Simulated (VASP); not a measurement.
AlC, 2 atoms in the cell. Symmetry: Fm-3m, No. 225, cubic system. The conventional cell has a = 4.598 Å, b = 4.598 Å, c = 4.598 Å, α = 90.00°, β = 90.00°, γ = 90.00°. Within 3.0 Å of Al (site symmetry m-3m) lie 6 C at 2.30 Å. Within 3.0 Å of C (site symmetry m-3m) lie 6 Al at 2.30 Å. 

* Program: VASP 6.6.1
* Task: relaxation of cell and atoms
* Functional: PBE
* Potentials or basis: VASP PAW PBE potentials, release 64 (Al, C)
* Cutoff: 600 eV
* k mesh: 7 × 7 × 7
* Occupations: gaussian, width 0.2 eV
* Spin: no spin polarisation
* Dipole correction: no
* Further INCAR settings: ALGO = Normal; EDIFF = 1e-07; IBRION = 2; EDIFFG = -0.08; NSW = 36; ISIF = 3

Potentials or basis: VASP PAW PBE potentials, release 64 (Al, C).

Command:

```bash
$ cat potpaw_PBE.64/Al/POTCAR potpaw_PBE.64/C/POTCAR > POTCAR
$ mpirun -np 1 vasp_std > vasp.out
```

Hardware: 1 thread of Intel(R) Xeon(R) Processor (Emerald Rapids), on a shared host.

Task: How long does it take, and how much memory?

Result: Wall time 16 s on 1 thread of Intel(R) Xeon(R) Processor (Emerald Rapids), on a shared host, peak memory 0.15 GiB. Counts: scf iterations 28, k points 20, ion steps 3.
